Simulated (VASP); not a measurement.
Runs of VASP 6.6.1 on Bi. The structure is that of space group Im-3m (No. 229), or close to it. The cells are those of the table. This isn't the form of Bi at room conditions, which is rhombohedral.

```csv
task,cell,gap on the mesh (eV),pressure (GPa),relaxed volume (Å³/atom)
single point,"a = 3.332 Å, angles 109.5°, 1 atom",none,-0.1,-
single point,"a = 3.264 Å, angles 109.5°, 1 atom",none,(a),-
relaxation of cell and atoms,"relaxed from a = 3.332 Å, angles 109.5°, 1 atom",none,0.0,28.45
single point,"a = 3.429 Å, angles 109.5°, 1 atom",none,-4.8,-
relaxation of cell and atoms,"relaxed from a = 3.432 Å, angles 109.5°, 1 atom",none,0.0,28.45
```

Alike in all rows: level PBEsol+D3(BJ); potentials or basis VASP PAW PBE potentials, release 64 (Bi_d); no spin polarisation; k mesh 16 × 16 × 16; cutoff (eV) 500; smearing gaussian 0.1 eV.

Question: Estimate the missing entries.

Answer: (a) 5.0.

Caveats: the PAW data sets were made with another functional, which shifts forces and pressure a little; spin-orbit coupling is left out, which moves the levels of the heavy elements; the cell stands under pressure (at least some runs); the cell stands under tension (at least some runs).

A k mesh can miss the band edges, and the runs leave out spin-orbit coupling on Bi.

A gap of «none» marks levels without a gap at the run's occupations.

Wall times: PBEsol+D3(BJ) single point (3 runs), 22 to 44 s each; PBEsol+D3(BJ) cell relaxation (2 runs), 67 s to 3.5 min each. They ran on one MPI rank of Intel Xeon (Emerald Rapids) or Intel Xeon 8481C. Launch command: `mpirun -np 1 vasp_std > vasp.out`. This isn't a like-for-like benchmark. The hosts were shared, so the times are rough.
